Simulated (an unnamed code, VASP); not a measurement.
## One calculation of MgSi54, two programs

```
Si Mg
1.0
     8.20514    0.00000    8.20514
     8.20514    8.20514    0.00000
     0.00000    8.20514    8.20514
Si Mg
54 1
Direct
  0.25000 0.24978 0.24967
  0.25038 0.58124 0.25021
  0.25044 0.91736 0.25029
  0.58137 0.25023 0.25029
  0.58316 0.58296 0.25016
  0.58140 0.91739 0.25027
  0.91756 0.25027 0.25029
  0.91761 0.58130 0.25017
  0.91170 0.91148 0.26461
  0.25036 0.25027 0.58122
  0.25048 0.58296 0.58289
  0.25046 0.91736 0.58122
  0.58313 0.25030 0.58292
  0.58314 0.58294 0.58290
  0.58165 0.91810 0.58138
  0.91755 0.25033 0.58124
  0.91830 0.58152 0.58129
  0.91828 0.91816 0.58142
  0.25044 0.25034 0.91732
  0.25044 0.58127 0.91727
  0.26479 0.91156 0.91144
  0.58138 0.25035 0.91728
  0.58175 0.58148 0.91798
  0.58170 0.91801 0.91804
  0.91166 0.26468 0.91149
  0.91820 0.58158 0.91802
  0.91173 0.91156 0.91142
  0.16679 0.16660 0.16657
  0.16685 0.49928 0.16648
  0.16931 0.83049 0.16901
  0.49951 0.16662 0.16651
  0.49993 0.49978 0.16717
  0.49996 0.83234 0.16721
  0.83064 0.16918 0.16899
  0.83255 0.49979 0.16720
  0.83068 0.83057 0.16896
  0.16679 0.16657 0.49924
  0.16749 0.49980 0.49968
  0.16746 0.83233 0.49976
  0.49984 0.16728 0.49984
  0.49998 0.49979 0.49973
  0.49994 0.83230 0.49971
  0.83252 0.16733 0.49979
  0.83249 0.49982 0.49960
  0.82953 0.82936 0.51112
  0.16924 0.16900 0.83049
  0.16744 0.49982 0.83226
  0.16915 0.83063 0.83050
  0.49993 0.16724 0.83230
  0.49988 0.49980 0.83228
  0.51132 0.82936 0.82929
  0.83075 0.16899 0.83054
  0.82955 0.51123 0.82923
  0.82950 0.82941 0.82928
  0.99991 0.99982 0.99986
```

Alike in both runs: functional PBE; k mesh 2 × 2 × 2; occupations gaussian, width 0.01 eV; no spin polarisation.

The unnamed code relaxed the structure, and its values are those at the end. VASP's run is a single point on that final structure, the one shown.

|  | VASP | unnamed code |
| --- | --- | --- |
| version | VASP 6.6.1 | unnamed code |
| potentials or method | VASP PAW PBE potentials, release 64 (Si, Mg) | scalar-relativistic, plane waves, PAW |
| plane-wave cutoff (eV) | 520 | 420 |
| valence electrons in the cell | 218 | 226 |

|  | VASP | unnamed code | unnamed code less VASP |
| --- | --- | --- | --- |
| gap on the k mesh at the Fermi level (eV) | none | none | - |
| rms of the force components (eV/Å) | 0.004 | 0.004 | 0.0000 |

A gap of «none» marks a metal or a gap that the smearing closes. VASP's potentials hold 218 valence electrons a cell and the unnamed code's 226, so a difference there can come from the potentials and not from the codes.

How long it took:

|  | unnamed code | VASP |
| --- | --- | --- |
| wall time | 113 s | not given |
| run on | 8 threads | 1 core |
| processor | Intel Xeon at 2.5 GHz (Skylake/Cascade Lake) | Intel Xeon Platinum 8259CL (Skylake/Cascade Lake) |
| launch command | `dft run input.yaml --threads 8 --pin off --max-ram 20480MiB --backend cpu --events-out ev --progress --plain --runs-dir out` | `mpirun -np 1 vasp_std > vasp.out` |

Each time is that of a single run on a host shared with other jobs, which can slow it. The unnamed code's time covers its whole relaxation, of 4 steps. The unnamed code was a development build.
